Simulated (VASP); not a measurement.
A run of VASP 6.6.1 is set up as follows.

The input POSCAR:

```
GaN
1.0
   -0.7110425004      1.9553668762      1.9553668762
    1.9553668762     -0.7110425004      1.9553668762
    1.9553668762      1.9553668762     -0.7110425004
Ga N
1 1
Direct
    0.0000000000      0.0000000000      0.0000000000
    0.7500000000      0.7500000000      0.7500000000
```

File INCAR.step1:

```
SYSTEM = GaN
PREC = Accurate ; ENCUT = 520
ISMEAR = 0 ; SIGMA = 0.05
LREAL = .False. ; LASPH = .True.
NELM = 100 ; NBANDS = 16
GGA = PE ; ALGO = Normal
EDIFF = 1E-4 ; LWAVE = .True.
LCHARG = .False.
```

The input INCAR.step2:

```
SYSTEM = GaN
PREC = Accurate ; ENCUT = 520
EDIFF = 1E-7 ; ISMEAR = 0
SIGMA = 0.05 ; LREAL = .False.
LASPH = .True. ; NELM = 100
ALGO = Normal ; ISIF = 2
LWAVE = .False. ; LCHARG = .True.
METAGGA = R2SCAN ; LMIXTAU = .True.
LELF = .True. ; LVHAR = .True.
NBANDS = 16 ; ISTART = 1
```

The input KPOINTS:

```
Automatic mesh
0
Gamma
  12 12 12
  0 0 0
```

Potentials or basis: VASP PAW PBE potentials, release 64 (Ga_d, N).

The run is started by

```console
$ cat potpaw_PBE.64/Ga_d/POTCAR potpaw_PBE.64/N/POTCAR > POTCAR
$ cp INCAR.step1 INCAR
$ mpirun -np 1 vasp_std > vasp.out
$ cp INCAR.step2 INCAR
$ mpirun -np 1 vasp_std > vasp.out
```

Estimate the largest force.

29.893 eV/Å.

What does it give for the pressure?

99.0 GPa.

Stress tensor (GPa, compression positive):
```
 98.99 116.28 116.28
116.28  98.99 116.28
116.28 116.28  98.99
```

Caveat: the PAW data sets were made with another functional, which shifts forces and pressure a little.

Timing: the r2SCAN single point behind this (2 atoms in its input) took 1.7 min (wall time) on one MPI rank of Intel Xeon Platinum 8488C (Sapphire Rapids). The host was shared, so the time is rough.
